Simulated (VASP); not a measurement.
Set up this calculation in VASP 6.6.1, as the native input.

* Task: single point
* Functional: PBE
* Dispersion: D3(BJ)
* Potentials or basis: VASP PAW PBE potentials, release 64 (Ge_d, Si)
* Cutoff: 410 eV
* k mesh: 9 × 9 × 1
* Occupations: gaussian, width 0.1 eV
* Spin: collinear spin
* Starting moments: [0.0, 0.0, 2.0] μB
* Dipole correction: yes
* Further INCAR settings: ALGO = Normal; EDIFF = 1e-06; NBANDS = 27; NELMDL = -8

The structure of SiGe2 lies in POSCAR:

```
SiGe2
1.0
    4.0226895335      0.0000000000      0.0000000000
   -2.0113447668      3.4837513276      0.0000000000
    0.0000000000      0.0000000000     17.7842610211
Ge Si
2 1
Direct
    0.3333333333      0.6666666667      0.2633936274
    0.6666666667      0.3333333333      0.2249179764
    0.5555555556      0.7777777778      0.4377050591
```

One way to write it, as run:

INCAR

```
SYSTEM = SiGe2
  PREC = Accurate
  ENCUT = 410
  EDIFF = 1E-6
  ISMEAR = 0
  SIGMA = 0.1
  LREAL = .False.
  LASPH = .True.
  NELM = 200
  ALGO = Normal
  ISIF = 2
  LWAVE = .False.
  LCHARG = .False.
  ISPIN = 2
  MAGMOM = 0 0 2
  LORBIT = 11
  LDIPOL = .True.
  IDIPOL = 3
  DIPOL = 0.5 0.5 0.309
  GGA = PE
  IVDW = 12
  NBANDS = 27
  GGA_COMPAT = .False.
  NELMDL = -8
```

KPOINTS

```
Automatic mesh
0
Gamma
  9 9 1
  0 0 0
```

Potentials or basis: VASP PAW PBE potentials, release 64 (Ge_d, Si).

The run is started by

```sh
$ cat potpaw_PBE.64/Ge_d/POTCAR potpaw_PBE.64/Si/POTCAR > POTCAR
$ mpirun -np 1 vasp_std > vasp.out
```

It gave:

- Largest force: 1.173 eV/Å
- Net moment: 0.46 μB per cell
- Site moments: Ge +0.01, +0.07; Si +0.09 μB
- Valence electrons inside the program's atomic spheres: Ge 12.33; Si 1.44
- Dispersion energy per atom: -0.209 eV

Caveat: a moment this small can come from the mesh or the smearing.

It took 14 min on 1 thread of Oxide Virtual Turin-like Processor, on a shared host, peak memory 0.43 GiB.
